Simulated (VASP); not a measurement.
# Na in VASP: a series of runs

Runs on Na. Level: PBEsol. Tasks: single point.

Everything below comes from runs of VASP 6.6.1. Logs are shortened: lines on timing, memory, paths and dates and some standing lists are left out, and cuts for length are marked.

## (1) The cell of the first run

The cell holds layers a few Å apart, 8 atoms: a = 3.724 Å, b = 7.094 Å, c = 14.009 Å, α = 90.00°, β = 90.00°, γ = 105.22°.

## (2) Single point, PBEsol

INCAR

```
PREC = Accurate
ENCUT = 520
EDIFF = 1E-6
ISMEAR = 0
SIGMA = 0.1
LREAL = False
LASPH = True
NELM = 100
ALGO = Fast
ISIF = 2
LWAVE = False
LCHARG = False
LDIPOL = True
IDIPOL = 3
DIPOL = 0.5 0.5 0.500
GGA = PS
NBANDS = 38
ISYM = 0
```

KPOINTS

```
Automatic mesh
0
Gamma
  10 5 1
```

POSCAR

```
Na
1.0
    3.7241712022      0.0000000000      0.0000000000
   -1.8620856011      6.8454848088      0.0000000000
    0.0000000000      0.0000000000     14.0086195710
Na
8
Direct
    0.7822352067      0.5644704135      0.1784615527
    0.0507334664      0.1014669327      0.2123077051
    0.3932247644      0.7864495289      0.3815384668
    0.6617230241      0.3234460481      0.4153846191
    0.0042143221      0.0084286443      0.5846153809
    0.2727125818      0.5454251635      0.6184615332
    0.6152038799      0.2304077597      0.7876922949
    0.8837021395      0.7674042789      0.8215384473
```

Potentials or basis: VASP PAW PBE potentials, release 64 (Na_pv).

Launch:

```console
> cat potpaw_PBE.64/Na_pv/POTCAR > POTCAR
> mpirun -np 1 vasp_std > vasp.out
```

OUTCAR:

```text
PREC = Accurate
   ENCUT = 520
   EDIFF = 1E-6
   ISMEAR = 0
   LREAL = False
   LASPH = True
   NELM = 100
   ISIF = 2
   GGA = PS
   ISYM = 0

 ion  position               nearest neighbor table
   1  0.782  0.564  0.178-
   2  0.051  0.101  0.212-
   3  0.393  0.786  0.382-
   4  0.662  0.323  0.415-
   5  0.004  0.008  0.585-
   6  0.273  0.545  0.618-
   7  0.615  0.230  0.788-
   8  0.884  0.767  0.822-

IMPORTANT INFORMATION: All symmetrisations will be switched off!
NOSYMM: (Re-)initialisation of all symmetry stuff for point group C_1.

----------------------------------------------------------------------------------------

                                     Primitive cell

  volume of cell :     357.1323

  direct lattice vectors                    reciprocal lattice vectors
     3.724171202  0.000000000  0.000000000     0.268516120  0.073040846  0.000000000
    -1.862085601  6.845484809  0.000000000     0.000000000  0.146081691  0.000000000
     0.000000000  0.000000000 14.008619571     0.000000000  0.000000000  0.071384621

  length of vectors
     3.724171202  7.094224768 14.008619571     0.278273016  0.146081691  0.071384621

  position of ions in fractional coordinates (direct lattice)
     0.782235207  0.564470413  0.178461553
     0.050733466  0.101466933  0.212307705
     0.393224764  0.786449529  0.381538467
     0.661723024  0.323446048  0.415384619
     0.004214322  0.008428644  0.584615381
     0.272712582  0.545425163  0.618461533
     0.615203880  0.230407760  0.787692295
     0.883702140  0.767404279  0.821538447

  ion indices of the primitive-cell ions
   primitive index   ion index
                 1           1
                 2           2
                 3           3
                 4           4
                 5           5
                 6           6
                 7           7
                 8           8

----------------------------------------------------------------------------------------

 KPOINTS: Automatic mesh

Automatic generation of k-mesh.
 Grid dimensions read from file:
 generate k-points for:   10    5    1

 Generating k-lattice:

  Cartesian coordinates                     Fractional coordinates (reciprocal lattice)
     0.026851612  0.007304085  0.000000000     0.100000000  0.000000000  0.000000000
     0.000000000  0.029216338  0.000000000     0.000000000  0.200000000  0.000000000
     0.000000000  0.000000000  0.071384621     0.000000000  0.000000000  1.000000000

  Length of vectors
     0.027827302  0.029216338  0.071384621

  Shift w.r.t. Gamma in fractional coordinates (k-lattice)
     0.000000000  0.000000000  0.000000000

 -----------------------------------------------------------------------------
|                                                                             |
|           W    W    AA    RRRRR   N    N  II  N    N   GGGG   !!!           |
|           W    W   A  A   R    R  NN   N  II  NN   N  G    G  !!!           |
|           W    W  A    A  R    R  N N  N  II  N N  N  G       !!!           |
|           W WW W  AAAAAA  RRRRR   N  N N  II  N  N N  G  GGG   !            |
|           WW  WW  A    A  R   R   N   NN  II  N   NN  G    G                |
|           W    W  A    A  R    R  N    N  II  N    N   GGGG   !!!           |
|                                                                             |
|     Your reciprocal lattice and k-lattice belong to different lattice       |
|     classes:                                                                |
|                                                                             |
|        The reciprocal lattice is base centered orthorhombic,                |
|        whereas your k-lattice is simple monoclinic.                         |
|                                                                             |
|     Results are often still useful ...                                      |
|                                                                             |
 -----------------------------------------------------------------------------

 WARNING: IBZKPT: internal override: KBLOWUP is changed to .FALSE.
      ... skipping the blow-up phase ...

 Subroutine IBZKPT returns following result:
 ===========================================

 Found     26 irreducible k-points:

 Following reciprocal coordinates:
            Coordinates               Weight
  0.000000  0.000000  0.000000      1.000000
  0.100000 -0.000000  0.000000      2.000000
  0.200000 -0.000000  0.000000      2.000000
  0.300000 -0.000000  0.000000      2.000000
  0.400000 -0.000000  0.000000      2.000000
  0.500000  0.000000  0.000000      1.000000
[... 16 lines left out ...]
 -0.400000  0.400000  0.000000      2.000000
 -0.300000  0.400000  0.000000      2.000000
 [... further k-points ...]
   k-points           NKPTS =     26   k-points in BZ     NKDIM =     26   number of bands    NBANDS=     38
   number of dos      NEDOS =    301   number of ions     NIONS =      8
   total plane-waves  NPLWV = 163296
   dimension x,y,z NGX =    28 NGY =   54 NGZ =  108
   dimension x,y,z NGXF=    56 NGYF=  108 NGZF=  216
   ions per type =               8
   NGX,Y,Z   is equivalent  to a cutoff of  12.50, 12.65, 12.82 a.u.
   NGXF,Y,Z  is equivalent  to a cutoff of  25.00, 25.31, 25.63 a.u.
 SYSTEM =  unknown system
   PREC   = accura    normal or accurate (medium, high low for compatibility)
   ISTART =      0    job   : 0-new  1-cont  2-samecut
   ICHARG =      2    charge: 1-file 2-atom 10-const
   ISPIN  =      1    spin polarized calculation?
   LNONCOLLINEAR =      F non collinear calculations
   LSORBIT =      F    spin-orbit coupling
   LASPH  =      T    aspherical Exc in radial PAW
   ENCUT  =  520.0 eV  38.22 Ry    6.18 a.u.   6.92 13.19 26.05*2*pi/ulx,y,z
   NELM   =    100;   NELMIN=  2; NELMDL= -5     # of ELM steps
   EDIFF  = 0.1E-05   stopping-criterion for ELM
   LREAL  =      F    real-space projection
   EDIFFG = 0.1E-04   stopping-criterion for IOM
   NSW    =      0    number of steps for IOM
   IBRION =     -1    ionic relax: 0-MD 1-quasi-New 2-CG
   NFREE  =      0    steps in history (QN), initial steepest desc. (CG)
   ISIF   =      2    stress and relaxation
   ISYM   =      0    0-nonsym 1-usesym 2-fastsym
   POTIM  = 0.5000    time-step for ionic-motion
   TEBEG  =    0.0;   TEEND  =   0.0 temperature during run
   PSTRESS=    0.0 pullay stress
   NELECT =      56.0000    total number of electrons
   NUPDOWN=      -1.0000    fix difference up-down
   EMIN   =  10.00;   EMAX   =-10.00  energy-range for DOS
   EFERMI =   0.00;   METHOD = LEGACY
   ISMEAR =     0;   SIGMA  =   0.10  broadening in eV -4-tet -1-fermi 0-gaus
   EFERMI_NEDOS =   21; number of points for ismear=-14 and -15
   IALGO  =     68    algorithm
   IMIX   =      4    mixing-type and parameters
     AMIX     =   0.40;   BMIX     =  1.00
     AMIX_MAG =   1.60;   BMIX_MAG =  1.00
  volume/ion in A,a.u.               =      44.64       301.26
  Fermi-wavevector in a.u.,A,eV,Ry     =   0.882798  1.668245 10.603449  0.779331
  Thomas-Fermi vector in A             =   2.003477
   LORBIT       =      0    0 simple, 1 ext, 2 COOP (PROOUT), +10 PAW based schemes
   GGA     = PS    functional components
   LHFCALC =     F    Hartree Fock is set to
   AEXX    =    0.0000 exact exchange contribution
   IVDW    =     0    specifies the selected vdW correction
   LEPSILON=     F    determine dielectric tensor
   LRPA    =     F    only Hartree local field effects (RPA)
 non-spin polarized calculation
 RMM-DIIS sequential band-by-band and
 Gauss-broadening in eV      SIGMA  =   0.10
  energy-cutoff  :      520.00
  volume of cell :      357.13
 maximum number of plane-waves:      9653
   NGX = 13   NGY = 27   NGZ = 53

 dipolmoment           0.000000      0.000000      0.000034 electrons x Angstroem

 number of electron      55.9999963 magnetization

 dipolmoment           0.000000      0.000000     -0.000023 electrons x Angstroem

 Free energy of the ion-electron system (eV)
  ---------------------------------------------------
  ext. energy  EPLUGINS =         0.00000000
  ---------------------------------------------------
  free energy    TOTEN  =       -10.67753163 eV

  energy without entropy =      -10.66553922  energy(sigma->0) =      -10.67153543

 E-fermi :  -0.0948     XC(G=0):  -5.9144

 val. band max:       -0.1529643265   @ k =  -0.4000   0.2000   0.0000
 cond. band min:      -0.0936393046   @ k =   0.0000   0.0000   0.0000
 fundamental gap:      0.0593250220
 Fermi energy:        -0.0948005477

 k-point     1 :       0.0000    0.0000    0.0000
  band No.  band energies     occupation
      1     -25.2788      2.00000
      2     -25.2786      2.00000
      3     -25.2747      2.00000
      4     -25.2745      2.00000
      5     -25.2612      2.00000
      6     -25.2611      2.00000
[... 30 lines left out ...]
     37       3.2569      0.00000
     38       3.2986      0.00000

 k-point     2 :       0.1000   -0.0000    0.0000
  band No.  band energies     occupation
      1     -25.2786      2.00000
      2     -25.2784      2.00000
      3     -25.2744      2.00000
      4     -25.2743      2.00000
      5     -25.2631      2.00000
      6     -25.2630      2.00000
[... 30 lines left out ...]
     37       3.1224      0.00000
     38       3.6447      0.00000
[... 859 lines left out ...]
     37       2.8060      0.00000
     38       2.8981      0.00000

 k-point    24 :      -0.3000    0.4000    0.0000
  band No.  band energies     occupation
      1     -25.2775      2.00000
      2     -25.2773      2.00000
      3     -25.2739      2.00000
      4     -25.2738      2.00000
      5     -25.2727      2.00000
      6     -25.2726      2.00000
[... 30 lines left out ...]
     37       3.1713      0.00000
     38       3.3587      0.00000

 [... further k-points ...]

------------------------ aborting loop because EDIFF is reached ----------------------------------------

 vacuum level on the upper side and lower side of the slab       (xc-potential included)        -3.460        -3.459

  FORCE on cell =-STRESS in cart. coord.  units (eV):
  Direction    XX          YY          ZZ          XY          YZ          ZX
  --------------------------------------------------------------------------------------
  -------------------------------------------------------------------------------------
  Total        0.1655179      0.4509846     -2.3518052     -0.1174452     -0.1017182      0.0006986
  in kB        0.7425511      2.0232200    -10.5507355     -0.5268860     -0.4563311      0.0031340
  external PRESSURE =      -2.5949881 kB  Pullay stress =       0.0000000 kB

 VOLUME and BASIS-vectors are now :
 -----------------------------------------------------------------------------
  energy-cutoff  :      520.00
  volume of cell :      357.13
      direct lattice vectors                 reciprocal lattice vectors
     3.724171202  0.000000000  0.000000000     0.268516120  0.073040846  0.000000000
    -1.862085601  6.845484809  0.000000000     0.000000000  0.146081691  0.000000000
     0.000000000  0.000000000 14.008619571     0.000000000  0.000000000  0.071384621

 POSITION                                       TOTAL-FORCE (eV/Angst)
 -----------------------------------------------------------------------------------
      1.86209      3.86407      2.50000         0.000069      0.037202     -0.031486
      0.00000      0.69459      2.97414         0.000403     -0.031810     -0.026845
     -0.00000      5.38363      5.34483         0.000037      0.005220     -0.003337
      1.86209      2.21415      5.81897         0.000066     -0.003823     -0.018835
     -0.00000      0.05770      8.18965        -0.000285      0.003521      0.019190
      0.00000      3.73370      8.66379        -0.000055     -0.005506      0.003190
      1.86209      1.57725     11.03448        -0.000222      0.032400      0.026874
      1.86209      5.25325     11.50862        -0.000012     -0.037204      0.031250
 -----------------------------------------------------------------------------------
    total drift:                               -0.000520     -0.001488     -0.000205

  FREE ENERGIE OF THE ION-ELECTRON SYSTEM (eV)
  ---------------------------------------------------
  free  energy   TOTEN  =       -10.6775316324 eV

  energy  without entropy=      -10.6655392226  energy(sigma->0) =      -10.67153543

 vacuum level on the upper side and lower side of the slab        -0.708        -0.708
```

Wall time 5.8 min (1 thread of Intel Xeon Platinum 8375C at 2.90GHz (Ice Lake), shared host); peak memory 0.52 GiB.

Results:

```
Free energy            : -10.6775 eV
Largest force          : 0.049 eV/Å
Band gap on the k mesh : zero (bands 28 and 29 overlap by 2.59 eV)
```

Forces on the atoms (eV/Å):
```
Na   0.000  0.037 -0.031
Na   0.000 -0.032 -0.027
Na   0.000  0.005 -0.003
Na   0.000 -0.004 -0.019
Na   0.000  0.004  0.019
Na   0.000 -0.006  0.003
Na   0.000  0.032  0.027
Na   0.000 -0.037  0.031
```

Caveat: the k points lie up to 0.45 Å⁻¹ apart, too coarse for converged energies and pressures of a metal; the PAW data sets were made with another functional, which shifts forces and pressure a little.

## (3) Single point, PBEsol (atoms taken out)

INCAR

```
  PREC = Accurate
  ENCUT = 520
  EDIFF = 1E-6
  ISMEAR = 0
  SIGMA = 0.1
  LREAL = False
  LASPH = True
  NELM = 60
  ALGO = Fast
  ISIF = 2
  LWAVE = False
  LCHARG = False
  LDIPOL = True
  IDIPOL = 3
  DIPOL = 0.5 0.5 0.500
  GGA = PS
  NBANDS = 30
  ISYM = 0
```

KPOINTS is that of step 2.

POSCAR

```
Na
1.0
    3.7241712022      0.0000000000      0.0000000000
   -1.8620856011      6.8454848088      0.0000000000
    0.0000000000      0.0000000000     21.1637923381
Na
6
Direct
    0.7822352067      0.5644704135      0.3543788316
    0.0507334664      0.1014669327      0.3767820882
    0.3932247644      0.7864495289      0.4887983717
    0.6617230241      0.3234460481      0.5112016283
    0.0042143221      0.0084286443      0.6232179118
    0.2727125818      0.5454251635      0.6456211684
```

Potentials or basis: VASP PAW PBE potentials, release 64 (Na_pv).

Launch:

```console
> cat potpaw_PBE.64/Na_pv/POTCAR > POTCAR
> mpirun -np 1 vasp_std > vasp.out
```

It took 10 min on 1 thread of Intel Xeon Platinum 8375C at 2.90GHz (Ice Lake), shared host; peak memory 0.69 GiB.

Results (log left out):

| Quantity | Value |
| --- | --- |
| Free energy | -7.6162 eV |
| Largest force | 0.020 eV/Å |
| Band gap on the k mesh | zero (bands 21 and 22 overlap by 2.03 eV) |

Forces in eV/Å, atoms in the order of the input:
```
Na   0.000  0.014  0.014
Na   0.000 -0.008 -0.007
Na   0.000  0.015  0.010
Na   0.000 -0.015 -0.010
Na   0.000  0.008  0.007
Na   0.000 -0.014 -0.014
```

Levels at points of the mesh, in eV from the Fermi level:
```
           k point  band 17  band 18  band 19  band 20  band 21  band 22  band 23  band 24  band 25  band 26
(0.00, 0.00, 0.00)   -24.75   -24.75    -2.97    -2.01    -0.55     0.21     0.25     0.82     0.98     1.42
(0.50, 0.00, 0.00)   -24.75   -24.75    -0.07    -0.05     0.78     0.96     1.31     1.61     2.25     2.38
```

Caveat: the cell differs from its parent crystal (atoms taken out); the PAW data sets were made with another functional, which shifts forces and pressure a little.

## (4) Single point, PBEsol

This run uses another cell than the first one.

INCAR

```
ALGO = Fast
DIPOL = 0.5 0.5 0.500
EDIFF = 1E-6
ENCUT = 520
GGA = PS
IDIPOL = 3
ISIF = 2
ISMEAR = 0
ISYM = 0
LASPH = T
LCHARG = F
LDIPOL = T
LREAL = F
LWAVE = F
NBANDS = 38
NELM = 60
PREC = Accurate
SIGMA = 0.1
```

KPOINTS

```
k-points
0
Gamma
  10 5 1
```

POSCAR

```
Na
1.0
    3.7241712022      0.0000000000      0.0000000000
   -1.8620856011      6.8454848088      0.0000000000
    0.0000000000      0.0000000000     19.0086195710
Na
8
Direct
    0.7822352067      0.5644704135      0.2630385642
    0.0507334664      0.1014669327      0.2879818733
    0.3932247644      0.7864495289      0.4126984184
    0.6617230241      0.3234460481      0.4376417274
    0.0042143221      0.0084286443      0.5623582726
    0.2727125818      0.5454251635      0.5873015816
    0.6152038799      0.2304077597      0.7120181267
    0.8837021395      0.7674042789      0.7369614358
```

Launch:

```console
> cat potpaw_PBE.64/Na_pv/POTCAR > POTCAR
> mpirun -np 1 vasp_std > vasp.out
```

Run time: 10 min. Hardware: 1 thread of Intel Xeon Platinum 8375C at 2.90GHz (Ice Lake), shared host; peak memory 0.66 GiB.

The run converged. Its results:

```yaml
Free_energy: -10.4660 eV
Largest_force: 0.039 eV/Å
Band_gap_on_the_k_mesh: zero (bands 28 and 29 overlap by 2.32 eV)
```

Forces on the atoms (eV/Å):
```
Na   0.000  0.022  0.032
Na   0.001 -0.016  0.006
Na   0.000  0.006  0.004
Na   0.000 -0.006 -0.006
Na   0.000  0.006  0.006
Na   0.000 -0.006 -0.004
Na   0.000  0.016 -0.006
Na   0.000 -0.021 -0.032
```

Levels at points of the mesh, in eV from the Fermi level:
| k point | band 26 | band 27 | band 28 | band 29 | band 30 | band 31 |
| --- | --- | --- | --- | --- | --- | --- |
| (0.00, 0.00, 0.00) | -2.51 | -1.52 | -0.28 | 0.10 | 0.12 | 0.61 |
| (0.50, 0.00, 0.00) | -0.17 | 0.37 | 0.40 | 1.19 | 1.25 | 1.43 |

Caveat: the PAW data sets were made with another functional, which shifts forces and pressure a little.

## (5) Single point, PBEsol

This run uses another cell than the first one.

INCAR

```
SYSTEM = Na
PREC = Accurate ; ENCUT = 520
EDIFF = 1E-6 ; ISMEAR = 0
SIGMA = 0.1 ; LREAL = .FALSE.
LASPH = .TRUE. ; NELM = 80
ALGO = Normal ; ISIF = 2
LWAVE = .FALSE. ; LCHARG = .FALSE.
LDIPOL = .TRUE. ; IDIPOL = 3
DIPOL = 0.5 0.5 0.500 ; GGA = PS
NBANDS = 38 ; EFIELD = -1.5
ISYM = 0
```

KPOINTS

```
Automatic mesh
0
G
  10 5 1
  0 0 0
```

POSCAR

```
Na
1.0
    3.7241712022      0.0000000000      0.0000000000
   -1.8620856011      6.8454848088      0.0000000000
    0.0000000000      0.0000000000     24.0086195710
Na
8
Direct
    0.7822352067      0.5644704135      0.3123878063
    0.0507334664      0.1014669327      0.3321364583
    0.3932247644      0.7864495289      0.4308797181
    0.6617230241      0.3234460481      0.4506283701
    0.0042143221      0.0084286443      0.5493716299
    0.2727125818      0.5454251635      0.5691202819
    0.6152038799      0.2304077597      0.6678635417
    0.8837021395      0.7674042789      0.6876121937
```

Launch:

```console
> cat potpaw_PBE.64/Na_pv/POTCAR > POTCAR
> mpirun -np 1 vasp_std > vasp.out
```

It took 25 min on 1 thread of Intel Xeon Platinum 8259CL at 2.50GHz (Skylake/Cascade Lake), shared host; peak memory 0.79 GiB.

Results (log left out):

- Free energy: -12.7507 eV
- Largest force: 0.067 eV/Å
- Band gap on the k mesh: zero (bands 28 and 29 overlap by 2.26 eV)

Forces on the atoms (eV/Å):
```
Na   0.000  0.025 -0.009
Na   0.000 -0.020 -0.027
Na   0.000  0.007 -0.007
Na   0.000 -0.006 -0.020
Na   0.000  0.005  0.008
Na   0.000 -0.004 -0.010
Na   0.000  0.024  0.006
Na   0.000 -0.031  0.059
```

Levels at points of the mesh, in eV from the Fermi level:
```tsv
k point	band 26	band 27	band 28	band 29	band 30	band 31
(0.00, 0.00, 0.00)	-2.48	-1.46	-0.34	0.04	0.11	0.14
(0.50, 0.00, 0.00)	-0.17	0.39	0.42	1.20	1.30	1.45
```

Caveat: the PAW data sets were made with another functional, which shifts forces and pressure a little.

## (6) Overview

| cell | electric field (eV/Å) | gap on the mesh (eV) | largest force (eV/Å) |
| --- | --- | --- | --- |
| a = 3.724, b = 7.094, c = 14.009 Å, angles 90.0, 90.0, 105.2°, 8 atoms, atomic positions A | - | none | 0.05 |
| a = 3.724, b = 7.094, c = 21.164 Å, angles 90.0, 90.0, 105.2°, 6 atoms, atomic positions B | - | none | 0.02 |
| a = 3.724, b = 7.094, c = 19.009 Å, angles 90.0, 90.0, 105.2°, 8 atoms, atomic positions A | - | none | 0.04 |
| a = 3.724, b = 7.094, c = 24.009 Å, angles 90.0, 90.0, 105.2°, 8 atoms, atomic positions A | -1.5 eV/Å | none | 0.07 |

Alike in all rows: task single point; level PBEsol; potentials or basis VASP PAW PBE potentials, release 64 (Na_pv); no spin polarisation; k mesh 10 × 5 × 1; cutoff (eV) 520; smearing gaussian 0.1 eV.

Caveats: some runs use coarse meshes; the PAW data sets were made with another functional, which shifts forces and pressure a little.

Total energies depend on the potentials used, so only differences within one code and one set of settings carry meaning.

The gap in the log of VASP goes by the Fermi energy; the results here count the filled bands.